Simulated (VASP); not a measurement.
# Mg2B3 (P6/mmm) in VASP: single point with PBE

Aim: the single point of Mg2B3 with PBE.

Program: VASP 6.6.1. These are calculated values, not measurements. Logs are shortened: lines on timing, memory, paths and dates and some standing lists are left out, and cuts for length are marked.

## 1. The cell of the first run

It takes space group P6/mmm (No. 191, hexagonal). Conventional cell: a = 3.882 Å, b = 3.882 Å, c = 5.401 Å, α = 90.00°, β = 90.00°, γ = 120.00°. Mg (site symmetry -6m2) has 3 Mg at 2.24 Å and 2 B at 2.70 Å within 3.0 Å. B (site symmetry -6m2) has 6 B at 2.24 Å and 2 Mg at 2.70 Å within 3.0 Å. B (site symmetry 6/mmm) has 6 B at 2.24 Å within 3.0 Å.

The cell was generated, and may not be a known phase.

## 2. Single point, PBE

INCAR reads:

```
SYSTEM = Mg2B3
PREC     = Accurate       ! precision mode
ENCUT    = 600            ! plane-wave cutoff, eV
EDIFF    = 1E-6           ! SCF threshold, eV
ISMEAR   = 0              ! smearing method
SIGMA    = 0.1            ! smearing width, eV
LREAL    = .False.        ! projectors in reciprocal space
LASPH    = .True.         ! aspherical terms in the spheres
NELM     = 120            ! most SCF steps
ALGO     = Normal         ! electronic algorithm
ISIF     = 2              ! what is computed and relaxed
LWAVE    = .False.        ! write WAVECAR
LCHARG   = .True.         ! write CHGCAR
GGA      = PE             ! functional
LELF     = .True.         ! ELF
LVHAR    = .True.       
NBANDS   = 14             ! bands
GGA_COMPAT= .False.
```

KPOINTS reads:

```
regular mesh
0
Gamma
  6 6 4
  0 0 0
```

POSCAR reads:

```
Mg2B3
1.0
    3.8817278800      0.0000000000      0.0000000000
   -1.9408639400      3.3616749600      0.0000000000
    0.0000000000      0.0000000000      5.4007504800
Mg B
2 3
Direct
    0.3333333300      0.6666666700      0.0000000000
    0.6666666700      0.3333333300      0.0000000000
    0.3333333300      0.6666666700      0.5000000000
    0.6666666700      0.3333333300      0.5000000000
    0.0000000000      0.0000000000      0.5000000000
```

Potentials or basis: VASP PAW PBE potentials, release 64 (Mg, B).

Started as:

```
$ cat potpaw_PBE.64/Mg/POTCAR potpaw_PBE.64/B/POTCAR > POTCAR
$ mpirun -np 1 vasp_std > vasp.out
```

OUTCAR:

```text
SYSTEM = Mg2B3
   PREC = Accurate
   ENCUT = 600
   EDIFF = 1E-6
   ISMEAR = 0
   LREAL = .False.
   LASPH = .True.
   NELM = 120
   ISIF = 2
   GGA = PE

 ion  position               nearest neighbor table
   1  0.333  0.667  0.000-   2 2.24   2 2.24   2 2.24   3 2.70   3 2.70
   2  0.667  0.333  0.000-   1 2.24   1 2.24   1 2.24   4 2.70   4 2.70
   3  0.333  0.667  0.500-   1 2.70   1 2.70
   4  0.667  0.333  0.500-   2 2.70   2 2.70
   5  0.000  0.000  0.500-

  LATTYP: Found a hexagonal cell.
 ALAT       =     3.8817278800
 C/A-ratio  =     1.3913264008

  Lattice vectors:

 A1 = (   3.8817278800,   0.0000000000,   0.0000000000)
 A2 = (  -1.9408639400,   3.3616749600,   0.0000000000)
 A3 = (   0.0000000000,   0.0000000000,   5.4007504800)

Analysis of symmetry for initial positions (statically):
=====================================================================
 Subroutine PRICEL returns:
 Original cell was already a primitive cell.

 Routine SETGRP: Setting up the symmetry group for a
 hexagonal supercell.

 Subroutine GETGRP returns: Found 24 space group operations
 (whereof 24 operations were pure point group operations)
 out of a pool of 24 trial point group operations.

The static configuration has the point symmetry D_6h.

Analysis of symmetry for dynamics (positions and initial velocities):
=====================================================================
 Subroutine PRICEL returns:
 Original cell was already a primitive cell.

 Routine SETGRP: Setting up the symmetry group for a
 hexagonal supercell.

 Subroutine GETGRP returns: Found 24 space group operations
 (whereof 24 operations were pure point group operations)
 out of a pool of 24 trial point group operations.

The dynamic configuration has the point symmetry D_6h.

 Subroutine INISYM returns: Found 24 space group operations
 (whereof 24 operations are pure point group operations),
 and found     1 'primitive' translations

----------------------------------------------------------------------------------------

                                     Primitive cell

  volume of cell :      70.4750

  direct lattice vectors                    reciprocal lattice vectors
     3.881727880  0.000000000  0.000000000     0.257617234  0.148735379  0.000000000
    -1.940863940  3.361674960  0.000000000     0.000000000  0.297470758  0.000000000
     0.000000000  0.000000000  5.400750480     0.000000000  0.000000000  0.185159452

  length of vectors
     3.881727880  3.881727885  5.400750480     0.297470759  0.297470758  0.185159452

  position of ions in fractional coordinates (direct lattice)
     0.333333330  0.666666670  0.000000000
     0.666666670  0.333333330  0.000000000
     0.333333330  0.666666670  0.500000000
     0.666666670  0.333333330  0.500000000
     0.000000000  0.000000000  0.500000000

  ion indices of the primitive-cell ions
   primitive index   ion index
                 1           1
                 2           2
                 3           3
                 4           4
                 5           5

----------------------------------------------------------------------------------------

 KPOINTS: regular mesh

Automatic generation of k-mesh.
 Grid dimensions read from file:
 generate k-points for:    6    6    4

 Generating k-lattice:

  Cartesian coordinates                     Fractional coordinates (reciprocal lattice)
     0.042936206  0.024789230  0.000000000     0.166666667  0.000000000  0.000000000
     0.000000000  0.049578460  0.000000000     0.000000000  0.166666667  0.000000000
     0.000000000  0.000000000  0.046289863     0.000000000  0.000000000  0.250000000

  Length of vectors
     0.049578460  0.049578460  0.046289863

  Shift w.r.t. Gamma in fractional coordinates (k-lattice)
     0.000000000  0.000000000  0.000000000

 Subroutine IBZKPT returns following result:
 ===========================================

 Found     21 irreducible k-points:

 Following reciprocal coordinates:
            Coordinates               Weight
  0.000000  0.000000  0.000000      1.000000
  0.166667  0.000000  0.000000      6.000000
  0.333333  0.000000  0.000000      6.000000
  0.500000  0.000000  0.000000      3.000000
  0.166667  0.166667  0.000000      6.000000
  0.333333  0.166667  0.000000     12.000000
[... 13 lines left out ...]
  0.333333  0.166667  0.500000     12.000000
  0.333333  0.333333  0.500000      2.000000
   k-points           NKPTS =     21   k-points in BZ     NKDIM =     21   number of bands    NBANDS=     14
   number of dos      NEDOS =    301   number of ions     NIONS =      5
   total plane-waves  NPLWV =  49152
   dimension x,y,z NGX =    32 NGY =   32 NGZ =   48
   dimension x,y,z NGXF=    64 NGYF=   64 NGZF=   96
   ions per type =               2   3
   NGX,Y,Z   is equivalent  to a cutoff of  13.70, 13.70, 14.78 a.u.
   NGXF,Y,Z  is equivalent  to a cutoff of  27.41, 27.41, 29.55 a.u.
 SYSTEM =  Mg2B3
   PREC   = accura    normal or accurate (medium, high low for compatibility)
   ISTART =      0    job   : 0-new  1-cont  2-samecut
   ICHARG =      2    charge: 1-file 2-atom 10-const
   ISPIN  =      1    spin polarized calculation?
   LNONCOLLINEAR =      F non collinear calculations
   LSORBIT =      F    spin-orbit coupling
   LASPH  =      T    aspherical Exc in radial PAW
   ENCUT  =  600.0 eV  44.10 Ry    6.64 a.u.   7.75  7.75 10.79*2*pi/ulx,y,z
   NELM   =    120;   NELMIN=  2; NELMDL= -5     # of ELM steps
   EDIFF  = 0.1E-05   stopping-criterion for ELM
   LREAL  =      F    real-space projection
[... 7 lines left out ...]
   TEBEG  =    0.0;   TEEND  =   0.0 temperature during run
   PSTRESS=    0.0 pullay stress
   NELECT =      13.0000    total number of electrons
   NUPDOWN=      -1.0000    fix difference up-down
   EMIN   =  10.00;   EMAX   =-10.00  energy-range for DOS
   EFERMI =   0.00;   METHOD = LEGACY
   ISMEAR =     0;   SIGMA  =   0.10  broadening in eV -4-tet -1-fermi 0-gaus
   EFERMI_NEDOS =   21; number of points for ismear=-14 and -15
   IALGO  =     38    algorithm
   IMIX   =      4    mixing-type and parameters
     AMIX     =   0.40;   BMIX     =  1.00
     AMIX_MAG =   1.60;   BMIX_MAG =  1.00
  volume/ion in A,a.u.               =      14.09        95.12
  Fermi-wavevector in a.u.,A,eV,Ry     =   0.931918  1.761069 11.816264  0.868471
  Thomas-Fermi vector in A             =   2.058461
   LORBIT       =      0    0 simple, 1 ext, 2 COOP (PROOUT), +10 PAW based schemes
   GGA     = PE    functional components
   LHFCALC =     F    Hartree Fock is set to
   AEXX    =    0.0000 exact exchange contribution
   IVDW    =     0    specifies the selected vdW correction
   LEPSILON=     F    determine dielectric tensor
   LRPA    =     F    only Hartree local field effects (RPA)
 non-spin polarized calculation
 Gauss-broadening in eV      SIGMA  =   0.10
  energy-cutoff  :      600.00
  volume of cell :       70.47
 maximum number of plane-waves:      2376
 NGX is ok and might be reduce to    32

 number of electron      13.0000000 magnetization

 Free energy of the ion-electron system (eV)
  ---------------------------------------------------
  ext. energy  EPLUGINS =         0.00000000
  ---------------------------------------------------
  free energy    TOTEN  =       -12.83627784 eV

  energy without entropy =      -12.82524585  energy(sigma->0) =      -12.83076184

 E-fermi :   3.7338     XC(G=0):  -9.6864

 val. band max:        3.5871772810   @ k =   0.1667   0.1667   0.5000
 cond. band min:       3.7669718444   @ k =   0.1667   0.1667   0.2500
 fundamental gap:      0.1797945634
 Fermi energy:         3.7338401806

 k-point     1 :       0.0000    0.0000    0.0000
  band No.  band energies     occupation
      1      -7.8409      2.00000
      2      -1.1713      2.00000
      3      -1.0577      2.00000
      4       2.2514      2.00000
      5       2.2514      2.00000
      6       2.2828      2.00000
      7       2.2828      2.00000
      8       3.9956      0.00021
      9       4.2466      0.00000
     10       7.1324      0.00000
     11       7.6723      0.00000
     12       8.9052      0.00000
     13       8.9052      0.00000
     14      10.0082      0.00000

 k-point     2 :       0.1667    0.0000    0.0000
  band No.  band energies     occupation
      1      -7.5362      2.00000
      2      -0.8380      2.00000
      3      -0.7160      2.00000
      4      -0.4480      2.00000
      5       0.6061      2.00000
      6       2.2384      2.00000
      7       4.5334      0.00000
      8       5.2462      0.00000
      9       6.1829      0.00000
     10       6.4778      0.00000
     11       7.0259      0.00000
     12       7.0520      0.00000
     13       7.9221      0.00000
     14      10.0416      0.00000

 k-point     3 :       0.3333    0.0000    0.0000
  band No.  band energies     occupation
      1      -6.6266      2.00000
      2      -3.0490      2.00000
      3      -0.4036      2.00000
      4       0.1508      2.00000
      5       0.3386      2.00000
      6       1.6112      2.00000
      7       3.9602      0.00137
      8       4.2750      0.00000
      9       6.2926      0.00000
     10       7.0236      0.00000
     11       7.3295      0.00000
     12       7.3828      0.00000
     13       9.4638      0.00000
     14       9.9251      0.00000
[... 273 lines left out ...]
 k-point    20 :       0.3333    0.1667    0.5000
  band No.  band energies     occupation
      1      -5.5873      2.00000
      2      -3.8272      2.00000
      3      -2.1515      2.00000
      4      -0.8991      2.00000
      5       1.1956      2.00000
      6       3.1987      2.00000
      7       3.4470      1.99995
      8       5.3296      0.00000
      9       6.4301      0.00000
     10       6.8513      0.00000
     11       7.3810      0.00000
     12       7.5212      0.00000
     13       9.7203      0.00000
     14       9.9716      0.00000

 k-point    21 :       0.3333    0.3333    0.5000
  band No.  band energies     occupation
      1      -4.1722      2.00000
      2      -4.1722      2.00000
      3      -4.0294      2.00000
      4       0.6407      2.00000
      5       0.6407      2.00000
      6       1.2984      2.00000
      7       6.0966      0.00000
      8       6.0966      0.00000
      9       6.4256      0.00000
     10       6.5759      0.00000
     11       6.5759      0.00000
     12       6.6585      0.00000
     13       9.3806      0.00000
     14       9.3806      0.00000

------------------------ aborting loop because EDIFF is reached ----------------------------------------

  FORCE on cell =-STRESS in cart. coord.  units (eV):
  Direction    XX          YY          ZZ          XY          YZ          ZX
  --------------------------------------------------------------------------------------
  -------------------------------------------------------------------------------------
  Total        0.0528381      0.0528381     -3.7008059      0.0000000      0.0000000      0.0000000
  in kB        1.2012204      1.2012204    -84.1340846      0.0000000      0.0000000      0.0000000
  external PRESSURE =     -27.2438812 kB  Pullay stress =       0.0000000 kB

 VOLUME and BASIS-vectors are now :
 -----------------------------------------------------------------------------
  energy-cutoff  :      600.00
  volume of cell :       70.47
      direct lattice vectors                 reciprocal lattice vectors
     3.881727880  0.000000000  0.000000000     0.257617234  0.148735379  0.000000000
    -1.940863940  3.361674960  0.000000000     0.000000000  0.297470758  0.000000000
     0.000000000  0.000000000  5.400750480     0.000000000  0.000000000  0.185159452

 POSITION                                       TOTAL-FORCE (eV/Angst)
 -----------------------------------------------------------------------------------
     -0.00000      2.24112      0.00000         0.000000      0.000000      0.000000
      1.94086      1.12056      0.00000         0.000000      0.000000     -0.000000
     -0.00000      2.24112      2.70038        -0.000000      0.000000      0.000000
      1.94086      1.12056      2.70038         0.000000      0.000000      0.000000
      0.00000      0.00000      2.70038         0.000000      0.000000      0.000000
 -----------------------------------------------------------------------------------
    total drift:                                0.000000      0.000000     -0.000000

  FREE ENERGIE OF THE ION-ELECTRON SYSTEM (eV)
  ---------------------------------------------------
  free  energy   TOTEN  =       -12.8362778421 eV

  energy  without entropy=      -12.8252458451  energy(sigma->0) =      -12.83076184
```

Wall time 29 s (1 thread of Intel Xeon 8481C, shared host); peak memory 0.21 GiB.

Results:

```
Free energy            : -12.8363 eV
Pressure               : -2.7 GPa
Band gap on the k mesh : zero (an odd number of electrons rules out a gap without spin polarisation)
```

Caveat: the stress differs along the axes, from -8 to 0 GPa; an odd number of electrons without spin polarisation forces a metal; a magnetic or distorted state may lie lower.

The gap in the log of VASP goes by the Fermi energy; the results here count the filled bands.